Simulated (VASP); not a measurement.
Set up this calculation in VASP 6.6.1, as the native input.

```yaml
Task: single point
Functional: LDA
Potentials_or_basis: VASP PAW LDA potentials, release 64 (Si)
Cutoff: 520 eV
k_mesh: 12 × 12 × 6
Occupations: gaussian, width 0.01 eV
Spin: no spin polarisation
Dipole_correction: no
Further_INCAR_settings: ALGO = Normal; EDIFF = 1e-07; NBANDS = 16
```

The structure of Si lies in POSCAR:

```
Si
1.0
    3.8018234026      0.0000000000      0.0000000000
   -1.9009117013      3.2924756474      0.0000000000
    0.0000000000      0.0000000000      6.2900827969
Si
4
Direct
    0.3333333333      0.6666666667      0.0630541469
    0.6666666667      0.3333333333      0.5630541469
    0.3333333333      0.6666666667      0.4369458531
    0.6666666667      0.3333333333      0.9369458531
```

This isn't the form of Si at room conditions, which is diamond.

These files were run (other wordings do the same):

INCAR

```
SYSTEM = Si
ALGO = Normal
EDIFF = 1E-7
ENCUT = 520
ISIF = 2
ISMEAR = 0
LASPH = .True.
LCHARG = .False.
LREAL = .False.
LWAVE = .False.
NBANDS = 16
NELM = 60
PREC = Accurate
SIGMA = 0.01
```

KPOINTS

```
k-points
0
Gamma
  12 12 6
  0 0 0
```

Potentials or basis: VASP PAW LDA potentials, release 64 (Si).

Command:

```bash
$ cat potpaw_LDA.64/Si/POTCAR > POTCAR
$ mpirun -np 1 vasp_std > vasp.out
```

It gave:

```yaml
Pressure: 0.0 GPa
Band_gap_on_the_k_mesh: 0.27 eV (least direct gap 1.00 eV)
```

Wall time 70 s on 1 thread of Intel(R) Xeon(R) Platinum 8259CL CPU @ 2.50GHz (Skylake/Cascade Lake) (shared host), peak memory 0.19 GiB.
